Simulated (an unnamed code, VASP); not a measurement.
## One calculation of Rb, two programs

```
CELL_PARAMETERS angstrom
0.00000 4.26560 4.26560
4.26560 0.00000 4.26560
4.26560 4.26560 0.00000
ATOMIC_POSITIONS crystal
Rb 0.87500 0.87500 0.87500
Rb 0.12500 0.12500 0.12500
```

Change from the starting cell: volume scaled by 0.55, PAW files.

Alike in both runs: task single point; functional PBE; k mesh 7 × 7 × 7; occupations fermi-dirac, width 0.08 eV; no spin polarisation.

|  | VASP | unnamed code |
| --- | --- | --- |
| version | VASP 6.6.1 | unnamed code |
| potentials or method | VASP PAW PBE potentials, release 64 (Rb_sv) | PAW with the unnamed code's default frozen-core files, scalar-relativistic |
| plane-wave cutoff (eV) | 520 | 420 |
| valence electrons in the cell | 18 | 18 |

|  | VASP | unnamed code | unnamed code less VASP |
| --- | --- | --- | --- |
| pressure (GPa) | 1.5 | 1.5 | 0.00 |

How long it took:

- unnamed code: 2.8 s of wall time on 1 thread of an Arm Neoverse V1, started by `dft run input.yaml --threads 1 --pin off --max-ram 2048MiB --backend cpu --events-out ev --progress --plain --runs-dir out`.

Each run was timed once on a host shared with other jobs, which can slow it. A run may also have computed things that aren't shown. The unnamed code was a development build. These times show the scale of the cost.
